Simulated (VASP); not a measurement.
# Os: single point with LDA

Os:

```xyz
2
Lattice="2.6969 0.0000 0.0000 -1.3484 2.3355 0.0000 0.0000 0.0000 4.2619" Properties=species:S:1:pos:R:3 pbc="T T T"
Os    0.0000    1.5570    1.0655
Os    1.3484    0.7785    3.1964
```

```
Program                : VASP 6.6.1
Task                   : single point
Functional             : LDA
Potentials or basis    : VASP PAW LDA potentials, release 64 (Os)
Cutoff                 : 600 eV
k mesh                 : 16 × 16 × 9
Occupations            : fermi-dirac, width 0.1 eV
Spin                   : no spin polarisation
Dipole correction      : no
Further INCAR settings : ALGO = Normal; EDIFF = 1e-06; NBANDS = 15
```

```yaml
Pressure: 11.1 GPa
Band_gap_on_the_k_mesh: zero (bands 8 and 9 overlap by 4.11 eV)
```

Stress tensor (GPa, compression positive):
```
11.12  0.00  0.00
 0.00 11.12  0.00
 0.00  0.00 11.01
```

Levels at points of the mesh, in eV from the Fermi level:
```
           k point  band 5  band 6  band 7  band 8  band 9  band 10  band 11  band 12
(0.00, 0.00, 0.00)   -3.02   -2.39   -2.39   -1.69   -1.69     0.13     1.76     1.76
(0.50, 0.00, 0.00)   -2.97   -2.72   -2.01    2.15    2.76     2.89     4.70     6.05
```

Wall time 43 s on 1 thread of Intel(R) Xeon(R) Processor (Emerald Rapids), on a shared host, peak memory 0.19 GiB.

Caveat: the cell stands under pressure; spin-orbit coupling is left out, which moves the levels of the heavy elements.
